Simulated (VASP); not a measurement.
# InSbSeS2 (P3m1) in VASP: notebook

InSbSeS2 is run at these levels: PBE; tasks: relaxation of cell and atoms.

Program: VASP 6.6.1. These are calculated values, not measurements. Logs are shortened: lines on timing, memory, paths and dates and some standing lists are left out, and cuts for length are marked.

## 1. The cell of the first run

The structure is trigonal, space group P3m1 (No. 156). Conventional cell: a = 3.872 Å, b = 3.872 Å, c = 10.188 Å, α = 90.00°, β = 90.00°, γ = 120.00°. In (site symmetry 3m) has 6 S at 2.56 to 2.82 Å within 3.4 Å. Sb (site symmetry 3m) has 3 Se at 2.80 Å and 3 S at 2.99 Å within 3.7 Å. Within 3.7 Å of Se (site symmetry 3m) lie 3 Sb at 2.80 Å and 1 S at 3.67 Å. Within 3.4 Å of S (site symmetry 3m) lie 3 In at 2.56 Å. S (site symmetry 3m) has 3 In at 2.82 Å and 3 Sb at 2.99 Å and 1 Se at 3.67 Å within 3.7 Å.

## 2. Relaxation of cell and atoms, PBE

File INCAR:

```
  PREC = Accurate
  ENCUT = 500
  EDIFF = 1E-7
  ISMEAR = 0
  SIGMA = 0.02
  LREAL = F
  LASPH = T
  NELM = 120
  ALGO = Normal
  ISIF = 3
  LWAVE = F
  LCHARG = F
  GGA = PE
  IBRION = 2
  NSW = 100
  EDIFFG = -0.01
  GGA_COMPAT = F
  NELMIN = 4
```

File KPOINTS:

```
Automatic mesh
0
Gamma
  12 12 4
```

File POSCAR:

```
InSbSeS2
1.0
    3.8720907000      0.0000000000      0.0000000000
   -1.9360454000      3.3533289000      0.0000000000
    0.0000000000      0.0000000000     10.1883018000
In Sb Se S
1 1 1 2
Direct
    0.3333333000      0.6666667000      0.9881220000
    0.6666667000      0.3333333000      0.6234370000
    0.0000000000      0.0000000000      0.4586350000
    0.6666667000      0.3333333000      0.1108110000
    0.0000000000      0.0000000000      0.8189940000
```

Potentials or basis: VASP PAW PBE potentials, release 64 (In_d, Sb, Se, S).

Command:

```
cat potpaw_PBE.64/In_d/POTCAR potpaw_PBE.64/Sb/POTCAR potpaw_PBE.64/Se/POTCAR potpaw_PBE.64/S/POTCAR > POTCAR
mpirun -np 1 vasp_std > vasp.out
```

OUTCAR:

```text
PREC = Accurate
   ENCUT = 500
   EDIFF = 1E-7
   ISMEAR = 0
   LREAL = F
   LASPH = T
   NELM = 120
   ISIF = 3
   GGA = PE
   IBRION = 2
   NSW = 100
   EDIFFG = -0.01
   NELMIN = 4

 ion  position               nearest neighbor table
   1  0.333  0.667  0.988-   4 2.56   4 2.56   4 2.56   5 2.82   5 2.82   5 2.82
   2  0.667  0.333  0.623-   3 2.80   3 2.80   3 2.80   5 2.99   5 2.99   5 2.99
   3  0.000  0.000  0.459-   2 2.80   2 2.80   2 2.80
   4  0.667  0.333  0.111-   1 2.56   1 2.56   1 2.56
   5  0.000  0.000  0.819-   1 2.82   1 2.82   1 2.82   2 2.99   2 2.99   2 2.99

  LATTYP: Found a hexagonal cell.
 ALAT       =     3.8720907000
 C/A-ratio  =     2.6312146562

  Lattice vectors:

 A1 = (   3.8720907000,   0.0000000000,   0.0000000000)
 A2 = (  -1.9360454000,   3.3533289000,   0.0000000000)
 A3 = (   0.0000000000,   0.0000000000,  10.1883018000)

Analysis of symmetry for initial positions (statically):
=====================================================================
 Subroutine PRICEL returns:
 Original cell was already a primitive cell.

 Routine SETGRP: Setting up the symmetry group for a
 hexagonal supercell.

 Subroutine GETGRP returns: Found  6 space group operations
 (whereof  6 operations were pure point group operations)
 out of a pool of 24 trial point group operations.

The static configuration has the point symmetry C_3v.

Analysis of symmetry for dynamics (positions and initial velocities):
=====================================================================
 Subroutine PRICEL returns:
 Original cell was already a primitive cell.

 Routine SETGRP: Setting up the symmetry group for a
 hexagonal supercell.

 Subroutine GETGRP returns: Found  6 space group operations
 (whereof  6 operations were pure point group operations)
 out of a pool of 24 trial point group operations.

The dynamic configuration has the point symmetry C_3v.

 Subroutine INISYM returns: Found  6 space group operations
 (whereof  6 operations are pure point group operations),
 and found     1 'primitive' translations

----------------------------------------------------------------------------------------

                                     Primitive cell

  volume of cell :     132.2889

  direct lattice vectors                    reciprocal lattice vectors
     3.872090700  0.000000000  0.000000000     0.258258413  0.149105569  0.000000000
    -1.936045400  3.353328900  0.000000000     0.000000000  0.298211130  0.000000000
     0.000000000  0.000000000 10.188301800     0.000000000  0.000000000  0.098151784

  length of vectors
     3.872090700  3.872090715 10.188301800     0.298211131  0.298211130  0.098151784

  position of ions in fractional coordinates (direct lattice)
     0.333333300  0.666666700  0.988122000
     0.666666700  0.333333300  0.623437000
     0.000000000  0.000000000  0.458635000
     0.666666700  0.333333300  0.110811000
     0.000000000  0.000000000  0.818994000

  ion indices of the primitive-cell ions
   primitive index   ion index
                 1           1
                 2           2
                 3           3
                 4           4
                 5           5

----------------------------------------------------------------------------------------

 KPOINTS: Automatic mesh

Automatic generation of k-mesh.
 Grid dimensions read from file:
 generate k-points for:   12   12    4

 Generating k-lattice:

  Cartesian coordinates                     Fractional coordinates (reciprocal lattice)
     0.021521534  0.012425464  0.000000000     0.083333333  0.000000000  0.000000000
     0.000000000  0.024850927  0.000000000     0.000000000  0.083333333  0.000000000
     0.000000000  0.000000000  0.024537946     0.000000000  0.000000000  0.250000000

  Length of vectors
     0.024850928  0.024850927  0.024537946

  Shift w.r.t. Gamma in fractional coordinates (k-lattice)
     0.000000000  0.000000000  0.000000000

 Subroutine IBZKPT returns following result:
 ===========================================

 Found     69 irreducible k-points:

 Following reciprocal coordinates:
            Coordinates               Weight
  0.000000  0.000000  0.000000      1.000000
  0.083333  0.000000  0.000000      6.000000
  0.166667 -0.000000  0.000000      6.000000
  0.250000 -0.000000  0.000000      6.000000
  0.333333  0.000000  0.000000      6.000000
  0.416667 -0.000000  0.000000      6.000000
[... 16 lines left out ...]
  0.166667 -0.000000  0.250000      6.000000
  0.000000  0.166667  0.250000      6.000000
 [... further k-points ...]
   k-points           NKPTS =     69   k-points in BZ     NKDIM =     69   number of bands    NBANDS=     22
   number of dos      NEDOS =    301   number of ions     NIONS =      5
   total plane-waves  NPLWV =  62720
   dimension x,y,z NGX =    28 NGY =   28 NGZ =   80
   dimension x,y,z NGXF=    56 NGYF=   56 NGZF=  160
   ions per type =               1   1   1   2
   NGX,Y,Z   is equivalent  to a cutoff of  12.02, 12.02, 13.05 a.u.
   NGXF,Y,Z  is equivalent  to a cutoff of  24.04, 24.04, 26.11 a.u.
 SYSTEM =  unknown system
   PREC   = accura    normal or accurate (medium, high low for compatibility)
   ISTART =      0    job   : 0-new  1-cont  2-samecut
   ICHARG =      2    charge: 1-file 2-atom 10-const
   ISPIN  =      1    spin polarized calculation?
   LNONCOLLINEAR =      F non collinear calculations
   LSORBIT =      F    spin-orbit coupling
   LASPH  =      T    aspherical Exc in radial PAW
   ENCUT  =  500.0 eV  36.75 Ry    6.06 a.u.   7.06  7.06 18.58*2*pi/ulx,y,z
   NELM   =    120;   NELMIN=  4; NELMDL= -5     # of ELM steps
   EDIFF  = 0.1E-06   stopping-criterion for ELM
   LREAL  =      F    real-space projection
   EDIFFG = -.1E-01   stopping-criterion for IOM
   NSW    =    100    number of steps for IOM
   IBRION =      2    ionic relax: 0-MD 1-quasi-New 2-CG
   NFREE  =      1    steps in history (QN), initial steepest desc. (CG)
   ISIF   =      3    stress and relaxation
   ISYM   =      2    0-nonsym 1-usesym 2-fastsym
   POTIM  = 0.5000    time-step for ionic-motion
   TEBEG  =    0.0;   TEEND  =   0.0 temperature during run
   PSTRESS=    0.0 pullay stress
   NELECT =      36.0000    total number of electrons
   NUPDOWN=      -1.0000    fix difference up-down
   EMIN   =  10.00;   EMAX   =-10.00  energy-range for DOS
   EFERMI =   0.00;   METHOD = LEGACY
   ISMEAR =     0;   SIGMA  =   0.02  broadening in eV -4-tet -1-fermi 0-gaus
   EFERMI_NEDOS =   21; number of points for ismear=-14 and -15
   IALGO  =     38    algorithm
   IMIX   =      4    mixing-type and parameters
     AMIX     =   0.40;   BMIX     =  1.00
     AMIX_MAG =   1.60;   BMIX_MAG =  1.00
  volume/ion in A,a.u.               =      26.46       178.55
  Fermi-wavevector in a.u.,A,eV,Ry     =   1.060884  2.004780 15.313011  1.125475
  Thomas-Fermi vector in A             =   2.196281
   LORBIT       =      0    0 simple, 1 ext, 2 COOP (PROOUT), +10 PAW based schemes
   GGA     = PE    functional components
   LHFCALC =     F    Hartree Fock is set to
   AEXX    =    0.0000 exact exchange contribution
   IVDW    =     0    specifies the selected vdW correction
   LEPSILON=     F    determine dielectric tensor
   LRPA    =     F    only Hartree local field effects (RPA)
 conjugate gradient relaxation of ions
 non-spin polarized calculation
 Gauss-broadening in eV      SIGMA  =   0.02
  energy-cutoff  :      500.00
  volume of cell :      132.29
 maximum number of plane-waves:      3378
   NGX = 15   NGY = 15   NGZ = 37

--------------------------------------- Ionic step        1  -------------------------------------------

 number of electron      35.9999997 magnetization

 Free energy of the ion-electron system (eV)
  ---------------------------------------------------
  ext. energy  EPLUGINS =         0.00000000
  ---------------------------------------------------
  free energy    TOTEN  =       -20.05744791 eV

  energy without entropy =      -20.05744791  energy(sigma->0) =      -20.05744791

------------------------ aborting loop because EDIFF is reached ----------------------------------------

  FORCE on cell =-STRESS in cart. coord.  units (eV):
  Direction    XX          YY          ZZ          XY          YZ          ZX
  --------------------------------------------------------------------------------------
  -------------------------------------------------------------------------------------
  Total       -0.0511084     -0.0511084     -0.0435608      0.0000000     -0.0000000      0.0000000
  in kB       -0.6189840     -0.6189840     -0.5275738      0.0000000     -0.0000000      0.0000000
  external PRESSURE =      -0.5885139 kB  Pullay stress =       0.0000000 kB
[... 102 lines left out ...]
  energy  without entropy=      -20.0575790348  energy(sigma->0) =      -20.05757903

--------------------------------------- Ionic step        4  -------------------------------------------

 number of electron      35.9999997 magnetization

 Free energy of the ion-electron system (eV)
  ---------------------------------------------------
  ext. energy  EPLUGINS =         0.00000000
  ---------------------------------------------------
  free energy    TOTEN  =       -20.05759796 eV

  energy without entropy =      -20.05759796  energy(sigma->0) =      -20.05759796

 E-fermi :   4.3109     XC(G=0):  -9.0792

 val. band max:        4.1921729162   @ k =   0.0833   0.0833   0.5000
 cond. band min:       4.6109225698   @ k =   0.3333   0.3333   0.5000
 fundamental gap:      0.4187496536
 Fermi energy:         4.3108950124

 k-point     1 :       0.0000    0.0000    0.0000
  band No.  band energies     occupation
      1      -9.7584      2.00000
      2      -9.7584      2.00000
      3      -9.7564      2.00000
      4      -9.7487      2.00000
      5      -9.6362      2.00000
      6      -9.6362      2.00000
[... 574 lines left out ...]
      6      -9.4892      2.00000
[... 14 lines left out ...]
     21       6.7925      0.00000
     22       7.3862      0.00000

 [... further k-points ...]

------------------------ aborting loop because EDIFF is reached ----------------------------------------

  FORCE on cell =-STRESS in cart. coord.  units (eV):
  Direction    XX          YY          ZZ          XY          YZ          ZX
  --------------------------------------------------------------------------------------
  -------------------------------------------------------------------------------------
  Total       -0.0070383     -0.0070383     -0.0194520      0.0000000     -0.0000000      0.0000000
  in kB       -0.0853482     -0.0853482     -0.2358793      0.0000000     -0.0000000      0.0000000
  external PRESSURE =      -0.1355252 kB  Pullay stress =       0.0000000 kB
[... 20 lines left out ...]
  FREE ENERGIE OF THE ION-ELECTRON SYSTEM (eV)
  ---------------------------------------------------
  free  energy   TOTEN  =       -20.0575979580 eV

  energy  without entropy=      -20.0575979580  energy(sigma->0) =      -20.05759796

 reached required accuracy - stopping structural energy minimisation
```

Wall time 7 min (1 thread of AMD EPYC 9R45 (Zen 5), shared host); peak memory 0.36 GiB.

What came out:

```yaml
Free_energy: -20.0576 eV
Relaxed_volume: 26.43 Å³/atom
Relaxed_cell: a = 3.871 Å, b = 3.871 Å, c = 10.184 Å, α = 90.00°, β = 90.00°, γ = 120.00°
Space_group_after_relaxing_to_0.05_Å: P3m1 (No. 156)
Energy_gained_by_relaxing: 0.0 meV/atom
Ionic_steps: 4
Pressure_after_relaxing: 0.0 GPa
Largest_force_after_relaxing: 0.008 eV/Å
Band_gap_on_the_k_mesh: 0.42 eV, indirect (least direct gap 0.69 eV)
```

Forces on the atoms (eV/Å):
```
In   0.000  0.000  0.002
Sb   0.000  0.000 -0.006
Se   0.000  0.000  0.008
S    0.000  0.000  0.002
S    0.000  0.000 -0.006
```

Step by step:
```tsv
step	energy change (eV)	largest force (eV/Å)	pressure (GPa)	volume (Å³)
1	0.0000	0.0379	-0.06	132.29
2	-0.0001	0.0170	0.01	132.10
3	-0.0001	0.0131	0.03	132.06
4	-0.0002	0.0079	-0.01	132.13
```

Final structure:
```xyz
5
Lattice="3.8705 0.0000 0.0000 -1.9353 3.3520 0.0000 0.0000 0.0000 10.1841" Properties=species:S:1:pos:R:3 pbc="T T T"
In    0.0000    2.2346   10.0643
Sb    1.9353    1.1173    6.3523
Se   -1.9353    3.3520    4.6691
S     1.9353    1.1173    1.1281
S    -1.9353    3.3520    8.3383
```

Levels at points of the mesh, in eV from the valence-band top:
```tsv
k point	band 15	band 16	band 17	band 18	band 19	band 20	band 21	band 22
(0.00, 0.00, 0.00)	-0.87	-0.87	-0.61	-0.61	1.72	2.18	2.18	2.79
(0.50, 0.00, 0.00)	-2.01	-1.77	-0.97	-0.83	0.85	1.64	2.78	3.24
(0.00, 0.00, 0.50)	-0.85	-0.64	-0.64	-0.19	1.27	2.18	2.18	2.98
(0.50, 0.00, 0.50)	-2.08	-1.66	-0.93	-0.90	1.11	1.67	2.72	3.29
```

Caveat: spin-orbit coupling is left out, which moves the levels of the heavy elements; this functional lacks dispersion, which binds the layers, so the pressure and a relaxed spacing across them are unreliable. A k mesh can miss the band edges.

## 3. Relaxation of cell and atoms, PBE

File INCAR:

```
SYSTEM = InSbSeS2
PREC = Accurate ; ENCUT = 500
EDIFF = 1E-7 ; ISMEAR = 0
SIGMA = 0.01 ; LREAL = .False.
LASPH = .True. ; NELM = 120
ALGO = Normal ; ISIF = 3
LWAVE = .False. ; LCHARG = .False.
GGA = PE ; IBRION = 2
NSW = 80 ; EDIFFG = -0.001
GGA_COMPAT = .False. ; NELMIN = 4
```

File KPOINTS:

```
Automatic mesh
0
Gamma
  12 12 4
  0 0 0
```

File POSCAR:

```
InSbSeS2
1.0
    3.8720906931      0.0000000289      0.0000000000
   -1.9360453715      3.3533288915      0.0000000000
    0.0000000000      0.0000000000     10.1883018000
In Sb Se S
1 1 1 2
Direct
    0.3333333333      0.6666666667      0.9881220000
    0.6666666667      0.3333333333      0.6234370000
    0.0000000000      0.0000000000      0.4586350000
    0.6666666667      0.3333333333      0.1108110000
    0.0000000000      0.0000000000      0.8189940000
```

Potentials or basis: VASP PAW PBE potentials, release 64 (In_d, Sb, Se, S).

Command:

```
cat potpaw_PBE.64/In_d/POTCAR potpaw_PBE.64/Sb/POTCAR potpaw_PBE.64/Se/POTCAR potpaw_PBE.64/S/POTCAR > POTCAR
mpirun -np 1 vasp_std > vasp.out
```

Wall time 14 min (1 thread of AMD EPYC 9R45 (Zen 5), shared host); peak memory 0.38 GiB.

It converged, with:

- Free energy: -20.0576 eV
- Relaxed volume: 26.42 Å³/atom
- Relaxed cell: a = 3.871 Å, b = 3.871 Å, c = 10.182 Å, α = 90.00°, β = 90.00°, γ = 120.00°
- Space group after relaxing (to 0.05 Å): P3m1 (No. 156)
- Energy gained by relaxing: 0.0 meV/atom
- Ionic steps: 14
- Pressure after relaxing: 0.0 GPa
- Band gap on the k mesh: 0.42 eV, indirect (least direct gap 0.70 eV)

The path:
```csv
step,energy change (eV),largest force (eV/Å),pressure (GPa),volume (Å³)
1,0.0000,0.0379,-0.06,132.29
2,-0.0001,0.0170,0.01,132.10
3,-0.0001,0.0131,0.03,132.06
4,-0.0002,0.0079,-0.01,132.13
5,-0.0002,0.0065,-0.01,132.12
6,-0.0002,0.0070,-0.01,132.11
7,-0.0002,0.0034,0.00,132.11
8,-0.0002,0.0022,0.00,132.09
9,-0.0002,0.0019,0.00,132.10
10,-0.0002,0.0021,0.00,132.10
11,-0.0002,0.0023,0.00,132.10
12,-0.0002,0.0011,0.00,132.10
13,-0.0002,0.0011,-0.01,132.11
14,-0.0002,0.0010,-0.01,132.10
```

Final structure:
```cif
data_structure
_symmetry_space_group_name_H-M 'P 1'
_symmetry_Int_Tables_number 1
_cell_length_a 3.8706
_cell_length_b 3.8706
_cell_length_c 10.1819
_cell_angle_alpha 90.000
_cell_angle_beta 90.000
_cell_angle_gamma 120.000
_cell_volume 132.10
loop_
_atom_site_label
_atom_site_type_symbol
_atom_site_fract_x
_atom_site_fract_y
_atom_site_fract_z
_atom_site_occupancy
In1 In 0.33333 0.66667 0.98827 1
Sb1 Sb 0.66667 0.33333 0.62372 1
Se1 Se 0.00000 0.00000 0.45850 1
S1 S 0.66667 0.33333 0.11084 1
S2 S 0.00000 0.00000 0.81868 1
```

Levels at points of the mesh, in eV from the valence-band top:
| k point | band 16 | band 17 | band 18 | band 19 | band 20 | band 21 |
| --- | --- | --- | --- | --- | --- | --- |
| (0.00, 0.00, 0.00) | -0.87 | -0.62 | -0.62 | 1.72 | 2.18 | 2.18 |
| (0.50, 0.00, 0.00) | -1.77 | -0.97 | -0.83 | 0.85 | 1.64 | 2.79 |
| (0.00, 0.00, 0.50) | -0.64 | -0.64 | -0.19 | 1.26 | 2.18 | 2.18 |
| (0.50, 0.00, 0.50) | -1.66 | -0.93 | -0.90 | 1.11 | 1.67 | 2.72 |

Caveat: spin-orbit coupling is left out, which moves the levels of the heavy elements; this functional lacks dispersion, which binds the layers, so the pressure and a relaxed spacing across them are unreliable.
